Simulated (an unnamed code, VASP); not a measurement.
CrTeS in VASP and in the unnamed code

```
CELL_PARAMETERS angstrom
3.27230 0.00000 0.00000
-1.63615 2.83390 0.00000
0.00000 0.00000 30.55023
ATOMIC_POSITIONS crystal
Cr 0.33333 0.66667 0.29946
S 0.66667 0.33333 0.34358
Te 0.66667 0.33333 0.24074
```

Alike in both runs: task single point; functional PBE; k mesh 12 × 12 × 1; occupations fermi-dirac, width 0.02 eV; no spin polarisation.

```csv
,VASP,unnamed code
version,VASP 6.6.1,unnamed code
potentials or method,"VASP PAW PBE potentials, release 64 (Cr_pv, S, Te)","plane waves, PAW"
plane-wave cutoff (eV),520,420
valence electrons in the cell,24,36
```

The unnamed code gave:

```
rms of the force components (eV/Å) : 0.117
```

Which values does VASP return?

rms of the force components (eV/Å): 0.111.

Atom by atom the forces differ by 0.007 eV/Å (rms over components). VASP's potentials hold 24 valence electrons a cell and the unnamed code's 36, so a difference there can come from the potentials and not from the codes.

Neither program's run includes spin-orbit coupling.

Time and hardware:

- unnamed code: 15 s of wall time on 4 threads of an Intel Xeon at 2.5 GHz (Skylake/Cascade Lake), started by `dft run input.yaml --threads 4 --pin off --max-ram 5529MiB --backend cpu --events-out ev --progress --plain --runs-dir out`.

Each run was timed once on a host shared with other jobs, which can slow it. A time includes anything else that the run computed. The unnamed code was a development build.
